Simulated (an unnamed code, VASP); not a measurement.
# CuF: VASP beside the unnamed code

```
Cu F
1.0
     2.47101    0.00000    0.00000
     0.00000    2.47101    0.00000
     0.00000    0.00000    3.41650
Cu F
1 1
Direct
  0.00000 0.00000 0.00000
  0.50000 0.50000 0.50000
```

Alike in both runs: task relaxation of cell and atoms; functional PBE; k mesh 8 × 8 × 6; occupations gaussian, width 0.1 eV; collinear spin.

```csv
,VASP,unnamed code
version,VASP 6.6.1,unnamed code
potentials or method,"VASP PAW PBE potentials, release 64 (Cu_sv_GW, F)","scalar-relativistic, plane waves, PAW"
plane-wave cutoff (eV),820,420
valence electrons in the cell,26,26
```

```tsv
	VASP	unnamed code	unnamed code less VASP
gap on the k mesh at the Fermi level, each at its own relaxed structure (eV)	none	none	-
net moment per atom (μB)	0.00	0.00	0.000
relaxed volume (Å³/atom)	10.71	10.89	+0.179
relaxed length of the cell vector where the two differ most in proportion (Å)	2.927	2.795	-0.1328
```

A gap of «none» marks a metal or a gap that the smearing closes. The unnamed code's warnings: filled band counts differ across k points, seeded moment not kept.

Time and hardware:

|  | VASP | unnamed code |
| --- | --- | --- |
| wall time | not given | 70 s |
| run on | 1 core | 1 thread |
| processor | Intel Xeon 6975P-C (Granite Rapids) | Arm Neoverse N1 |
| launch command | `mpirun -np 1 vasp_std > vasp.out` | `dft run input.yaml --threads 1 --pin off --max-ram 2048MiB --backend cpu --events-out ev --progress --plain --runs-dir out` |

Each run was timed once on a host shared with other jobs, which can slow it. The unnamed code's time covers its whole relaxation, of 10 steps. The unnamed code was a development build. These times show the scale of the cost.
